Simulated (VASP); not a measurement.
# MoSe2 in VASP: further runs

The runs below take MoSe2 through single point, with PBE+D3(BJ).

All numbers are computed with VASP 6.6.1; they aren't measurements. Logs are shortened: lines on timing, memory, paths and dates and some standing lists are left out, and cuts for length are marked.

## 1. The cell of the first run

The cell holds a slab with vacuum, 3 atoms: a = 3.180 Å, b = 3.180 Å, c = 32.000 Å, α = 90.00°, β = 90.00°, γ = 120.00°.

## 2. Single point, PBE+D3(BJ)

INCAR

```
SYSTEM = MoSe2
PREC = Accurate
ENCUT = 400
EDIFF = 1E-6
ISMEAR = 0
SIGMA = 0.1
LREAL = .False.
LASPH = .True.
NELM = 120
ALGO = Normal
ISIF = 2
LWAVE = .False.
LCHARG = .False.
LDIPOL = .True.
IDIPOL = 3
DIPOL = 0.5 0.5 0.500
GGA = PE
IVDW = 12
NBANDS = 20
GGA_COMPAT = .False.
NELMDL = -8
```

KPOINTS

```
Automatic mesh
0
Gamma
  15 15 1
  0 0 0
```

POSCAR

```
MoSe2
1.0
    3.1800000000      0.0000000000      0.0000000000
   -1.5900000000      2.7539607840      0.0000000000
    0.0000000000      0.0000000000     32.0000000000
Mo Se
1 2
Direct
    0.0000000000      0.0000000000      0.5000000000
    0.3333333333      0.6666666667      0.5542500000
    0.6666666667      0.3333333333      0.4457500000
```

Potentials or basis: VASP PAW PBE potentials, release 64 (Mo_sv, Se).

The run is started by

```bash
cat potpaw_PBE.64/Mo_sv/POTCAR potpaw_PBE.64/Se/POTCAR > POTCAR
mpirun -np 1 vasp_std > vasp.out
```

OUTCAR:

```text
SYSTEM = MoSe2
   PREC = Accurate
   ENCUT = 400
   EDIFF = 1E-6
   ISMEAR = 0
   LREAL = .False.
   LASPH = .True.
   NELM = 120
   ISIF = 2
   GGA = PE
   IVDW = 12
   NELMDL = -8
 IVDW          = 12

 ion  position               nearest neighbor table
   1  0.000  0.000  0.500-   2 2.53   3 2.53   2 2.53   3 2.53   3 2.53   2 2.53
   2  0.333  0.667  0.554-   1 2.53   1 2.53   1 2.53
   3  0.667  0.333  0.446-   1 2.53   1 2.53   1 2.53

  LATTYP: Found a hexagonal cell.
 ALAT       =     3.1800000000
 C/A-ratio  =    10.0628930818

  Lattice vectors:

 A1 = (   3.1800000000,   0.0000000000,   0.0000000000)
 A2 = (  -1.5900000000,   2.7539607840,   0.0000000000)
 A3 = (   0.0000000000,   0.0000000000,  32.0000000000)

Analysis of symmetry for initial positions (statically):
=====================================================================
 Subroutine PRICEL returns:
 Original cell was already a primitive cell.

 Routine SETGRP: Setting up the symmetry group for a
 hexagonal supercell.

 Subroutine GETGRP returns: Found 12 space group operations
 (whereof 12 operations were pure point group operations)
 out of a pool of 24 trial point group operations.

The static configuration has the point symmetry D_3d.

Analysis of symmetry for dynamics (positions and initial velocities):
=====================================================================
 Subroutine PRICEL returns:
 Original cell was already a primitive cell.

 Routine SETGRP: Setting up the symmetry group for a
 hexagonal supercell.

 Subroutine GETGRP returns: Found 12 space group operations
 (whereof 12 operations were pure point group operations)
 out of a pool of 24 trial point group operations.

The dynamic configuration has the point symmetry D_3d.

 Subroutine INISYM returns: Found 12 space group operations
 (whereof 12 operations are pure point group operations),
 and found     1 'primitive' translations

----------------------------------------------------------------------------------------

                                     Primitive cell

  volume of cell :     280.2430

  direct lattice vectors                    reciprocal lattice vectors
     3.180000000  0.000000000  0.000000000     0.314465409  0.181556688  0.000000000
    -1.590000000  2.753960784  0.000000000     0.000000000  0.363113377  0.000000000
     0.000000000  0.000000000 32.000000000     0.000000000  0.000000000  0.031250000

  length of vectors
     3.180000000  3.180000000 32.000000000     0.363113377  0.363113377  0.031250000

  position of ions in fractional coordinates (direct lattice)
     0.000000000  0.000000000  0.500000000
     0.333333333  0.666666667  0.554250000
     0.666666667  0.333333333  0.445750000

  ion indices of the primitive-cell ions
   primitive index   ion index
                 1           1
                 2           2
                 3           3

----------------------------------------------------------------------------------------

 KPOINTS: Automatic mesh

Automatic generation of k-mesh.
 Grid dimensions read from file:
 generate k-points for:   15   15    1

 Generating k-lattice:

  Cartesian coordinates                     Fractional coordinates (reciprocal lattice)
     0.020964361  0.012103779  0.000000000     0.066666667  0.000000000  0.000000000
     0.000000000  0.024207558  0.000000000     0.000000000  0.066666667  0.000000000
     0.000000000  0.000000000  0.031250000     0.000000000  0.000000000  1.000000000

  Length of vectors
     0.024207558  0.024207558  0.031250000

  Shift w.r.t. Gamma in fractional coordinates (k-lattice)
     0.000000000  0.000000000  0.000000000

 Subroutine IBZKPT returns following result:
 ===========================================

 Found     27 irreducible k-points:

 Following reciprocal coordinates:
            Coordinates               Weight
  0.000000  0.000000  0.000000      1.000000
  0.066667  0.000000  0.000000      6.000000
  0.133333  0.000000  0.000000      6.000000
  0.200000 -0.000000  0.000000      6.000000
  0.266667  0.000000  0.000000      6.000000
  0.333333  0.000000  0.000000      6.000000
[... 16 lines left out ...]
  0.333333  0.200000  0.000000     12.000000
  0.400000  0.200000  0.000000      6.000000
 [... further k-points ...]
   k-points           NKPTS =     27   k-points in BZ     NKDIM =     27   number of bands    NBANDS=     20
   number of dos      NEDOS =    301   number of ions     NIONS =      3
   total plane-waves  NPLWV = 120960
   dimension x,y,z NGX =    24 NGY =   24 NGZ =  210
   dimension x,y,z NGXF=    48 NGYF=   48 NGZF=  420
   ions per type =               1   2
   NGX,Y,Z   is equivalent  to a cutoff of  12.55, 12.55, 10.91 a.u.
   NGXF,Y,Z  is equivalent  to a cutoff of  25.09, 25.09, 21.82 a.u.
 SYSTEM =  MoSe2
   PREC   = accura    normal or accurate (medium, high low for compatibility)
   ISTART =      0    job   : 0-new  1-cont  2-samecut
   ICHARG =      2    charge: 1-file 2-atom 10-const
   ISPIN  =      1    spin polarized calculation?
   LNONCOLLINEAR =      F non collinear calculations
   LSORBIT =      F    spin-orbit coupling
   LASPH  =      T    aspherical Exc in radial PAW
   ENCUT  =  400.0 eV  29.40 Ry    5.42 a.u.   5.19  5.19 52.18*2*pi/ulx,y,z
   NELM   =    120;   NELMIN=  2; NELMDL= -8     # of ELM steps
   EDIFF  = 0.1E-05   stopping-criterion for ELM
   LREAL  =      F    real-space projection
[... 7 lines left out ...]
   TEBEG  =    0.0;   TEEND  =   0.0 temperature during run
   PSTRESS=    0.0 pullay stress
   NELECT =      26.0000    total number of electrons
   NUPDOWN=      -1.0000    fix difference up-down
   EMIN   =  10.00;   EMAX   =-10.00  energy-range for DOS
   EFERMI =   0.00;   METHOD = LEGACY
   ISMEAR =     0;   SIGMA  =   0.10  broadening in eV -4-tet -1-fermi 0-gaus
   EFERMI_NEDOS =   21; number of points for ismear=-14 and -15
   IALGO  =     38    algorithm
   IMIX   =      4    mixing-type and parameters
     AMIX     =   0.40;   BMIX     =  1.00
     AMIX_MAG =   1.60;   BMIX_MAG =  1.00
  volume/ion in A,a.u.               =      93.41       630.39
  Fermi-wavevector in a.u.,A,eV,Ry     =   0.741119  1.400511  7.473090  0.549257
  Thomas-Fermi vector in A             =   1.835683
   LORBIT       =      0    0 simple, 1 ext, 2 COOP (PROOUT), +10 PAW based schemes
   GGA     = PE    functional components
   LHFCALC =     F    Hartree Fock is set to
   AEXX    =    0.0000 exact exchange contribution
   IVDW    =    12    specifies the selected vdW correction
   LEPSILON=     F    determine dielectric tensor
   LRPA    =     F    only Hartree local field effects (RPA)
 non-spin polarized calculation
 Gauss-broadening in eV      SIGMA  =   0.10
  energy-cutoff  :      400.00
  volume of cell :      280.24
 maximum number of plane-waves:      5127
 NGX is ok and might be reduce to    24
   NGX = 11   NGY = 11   NGZ =105

 number of electron      26.0000002 magnetization

 dipolmoment           0.000000      0.000000     -0.000000 electrons x Angstroem

 Free energy of the ion-electron system (eV)
  ---------------------------------------------------
  ext. energy  EPLUGINS =         0.00000000
  ---------------------------------------------------
  free energy    TOTEN  =       -19.19821836 eV

  energy without entropy =      -19.19426950  energy(sigma->0) =      -19.19624393

 E-fermi :  -2.0853     XC(G=0):  -2.6294

 val. band max:       -2.1084140615   @ k =   0.2000   0.2000   0.0000
 cond. band min:      -1.9349055220   @ k =   0.2000   0.1333   0.0000
 fundamental gap:      0.1735085395
 Fermi energy:        -2.0853310038

 k-point     1 :       0.0000    0.0000    0.0000
  band No.  band energies     occupation
      1     -63.5915      2.00000
      2     -37.7592      2.00000
      3     -37.5451      2.00000
      4     -37.5451      2.00000
      5     -17.3720      2.00000
      6     -16.5099      2.00000
[... 12 lines left out ...]
     19       1.9901      0.00000
     20       2.4901      0.00000

 k-point     2 :       0.0667    0.0000    0.0000
  band No.  band energies     occupation
      1     -63.5899      2.00000
      2     -37.7559      2.00000
      3     -37.5612      2.00000
      4     -37.5487      2.00000
      5     -17.2992      2.00000
      6     -16.4696      2.00000
[... 12 lines left out ...]
     19       2.1000      0.00000
     20       2.5807      0.00000

 k-point     3 :       0.1333    0.0000    0.0000
  band No.  band energies     occupation
      1     -63.5853      2.00000
      2     -37.7465      2.00000
      3     -37.6068      2.00000
      4     -37.5591      2.00000
      5     -17.0858      2.00000
      6     -16.3517      2.00000
[... 12 lines left out ...]
     19       2.3944      0.00000
     20       2.8475      0.00000

 k-point     4 :       0.2000   -0.0000    0.0000
  band No.  band energies     occupation
      1     -63.5785      2.00000
      2     -37.7326      2.00000
      3     -37.6733      2.00000
      4     -37.5746      2.00000
      5     -16.7495      2.00000
      6     -16.1651      2.00000
[... 12 lines left out ...]
     19       2.8600      0.00000
     20       3.2863      0.00000

 k-point     5 :       0.2667    0.0000    0.0000
  band No.  band energies     occupation
      1     -63.5707      2.00000
      2     -37.7498      2.00000
      3     -37.7159      2.00000
      4     -37.5922      2.00000
      5     -16.3279      2.00000
      6     -15.9207      2.00000
[... 12 lines left out ...]
     19       3.4689      0.00000
     20       3.8949      0.00000
[... 353 lines left out ...]
      6     -15.6097      2.00000
[... 12 lines left out ...]
     19       4.3238      0.00000
     20       4.8451      0.00000

 k-point    22 :       0.2667    0.2000    0.0000
  band No.  band energies     occupation
      1     -63.5559      2.00000
      2     -37.8384      2.00000
      3     -37.6877      2.00000
      4     -37.6769      2.00000
      5     -15.4190      2.00000
      6     -15.3079      2.00000
[... 12 lines left out ...]
     19       4.6432      0.00000
     20       4.8082      0.00000

 k-point    23 :       0.3333    0.2000    0.0000
  band No.  band energies     occupation
      1     -63.5521      2.00000
      2     -37.8594      2.00000
      3     -37.7020      2.00000
      4     -37.6780      2.00000
      5     -15.2596      2.00000
      6     -14.9926      2.00000
[... 12 lines left out ...]
     19       4.3911      0.00000
     20       5.4605      0.00000

 k-point    24 :       0.4000    0.2000    0.0000
  band No.  band energies     occupation
      1     -63.5508      2.00000
      2     -37.8664      2.00000
      3     -37.7103      2.00000
      4     -37.6755      2.00000
      5     -15.2018      2.00000
      6     -14.8692      2.00000
[... 12 lines left out ...]
     19       4.2134      0.00000
     20       6.0887      0.00000

 [... further k-points ...]

------------------------ aborting loop because EDIFF is reached ----------------------------------------

 vacuum level on the upper side and lower side of the slab       (xc-potential included)        -0.008        -0.008

 Edisp (eV)   -1.09783

 E8    (eV) :    -0.5043

  FORCE on cell =-STRESS in cart. coord.  units (eV):
  Direction    XX          YY          ZZ          XY          YZ          ZX
  --------------------------------------------------------------------------------------
  -------------------------------------------------------------------------------------
  Total       1.61017     1.61017     1.26358    -0.00000     0.00000     0.00000
  in kB       9.20551     9.20551     7.22404    -0.00000     0.00000     0.00000
  external pressure =        8.55 kB  Pullay stress =        0.00 kB

 VOLUME and BASIS-vectors are now :
 -----------------------------------------------------------------------------
  energy-cutoff  :      400.00
  volume of cell :      280.24
      direct lattice vectors                 reciprocal lattice vectors
     3.180000000  0.000000000  0.000000000     0.314465409  0.181556688  0.000000000
    -1.590000000  2.753960784  0.000000000     0.000000000  0.363113377  0.000000000
     0.000000000  0.000000000 32.000000000     0.000000000  0.000000000  0.031250000

 POSITION                                       TOTAL-FORCE (eV/Angst)
 -----------------------------------------------------------------------------------
      0.00000      0.00000     16.00000        -0.000000      0.000000      0.000000
     -0.00000      1.83597     17.73600        -0.000000     -0.000000      0.399565
      1.59000      0.91799     14.26400         0.000000      0.000000     -0.399565
 -----------------------------------------------------------------------------------
    total drift:                                0.000000      0.000000      0.000000

  FREE ENERGIE OF THE ION-ELECTRON SYSTEM (eV)
  ---------------------------------------------------
  free  energy   TOTEN  =       -20.2960455689 eV

  energy  without entropy=      -20.2920967109  energy(sigma->0) =      -20.29407114

 vacuum level on the upper side and lower side of the slab         2.448         2.448
```

Wall time 2.1 min (1 thread of Intel Xeon 8481C, shared host); peak memory 0.37 GiB.

What came out:

```yaml
Free_energy: -20.2960 eV
Largest_force: 0.400 eV/Å
Band_gap_on_the_k_mesh: zero (bands 13 and 14 overlap by 0.29 eV)
Dispersion_energy_per_atom: -0.366 eV
```

Forces on the atoms (eV/Å):
```
Mo   0.000  0.000  0.000
Se   0.000  0.000  0.400
Se   0.000  0.000 -0.400
```

## 3. Single point, PBE+D3(BJ)

This run uses another cell than the first one.

INCAR

```
  PREC = Accurate
  ENCUT = 400
  EDIFF = 1E-6
  ISMEAR = 0
  SIGMA = 0.1
  LREAL = False
  LASPH = True
  NELM = 120
  ALGO = Normal
  ISIF = 2
  LWAVE = False
  LCHARG = False
  LDIPOL = True
  IDIPOL = 3
  DIPOL = 0.5 0.5 0.500
  GGA = PE
  IVDW = 12
  NBANDS = 20
  GGA_COMPAT = False
  NELMDL = -8
```

KPOINTS

```
Automatic mesh
0
Gamma
  15 15 1
```

POSCAR

```
MoSe2
1.0
    3.1260000000      0.0000000000      0.0000000000
   -1.5630000000      2.7071954122      0.0000000000
    0.0000000000      0.0000000000     32.0000000000
Mo Se
1 2
Direct
    0.0000000000      0.0000000000      0.5000000000
    0.3333333333      0.6666666667      0.5542500000
    0.6666666667      0.3333333333      0.4457500000
```

Potentials or basis: VASP PAW PBE potentials, release 64 (Mo_sv, Se).

The run is started by

```bash
cat potpaw_PBE.64/Mo_sv/POTCAR potpaw_PBE.64/Se/POTCAR > POTCAR
mpirun -np 1 vasp_std > vasp.out
```

Wall time 1.9 min (1 thread of Intel Xeon 8481C, shared host); peak memory 0.33 GiB.

It converged, with:

| Item | Value |
| --- | --- |
| Free energy | -20.2058 eV |
| Largest force | 0.791 eV/Å |
| Band gap on the k mesh | zero (bands 13 and 14 overlap by 0.28 eV) |
| Dispersion energy per atom | -0.379 eV |

Forces in eV/Å, atoms in the order of the input:
```
Mo   0.000  0.000  0.000
Se   0.000  0.000  0.791
Se   0.000  0.000 -0.791
```

Levels at points of the mesh, in eV from the Fermi level:
```tsv
k point	band 11	band 12	band 13	band 14	band 15	band 16
(0.00, 0.00, 0.00)	-1.68	-0.57	-0.57	1.20	1.20	3.85
```

The gap in the log of VASP goes by the Fermi energy; the results here count the filled bands.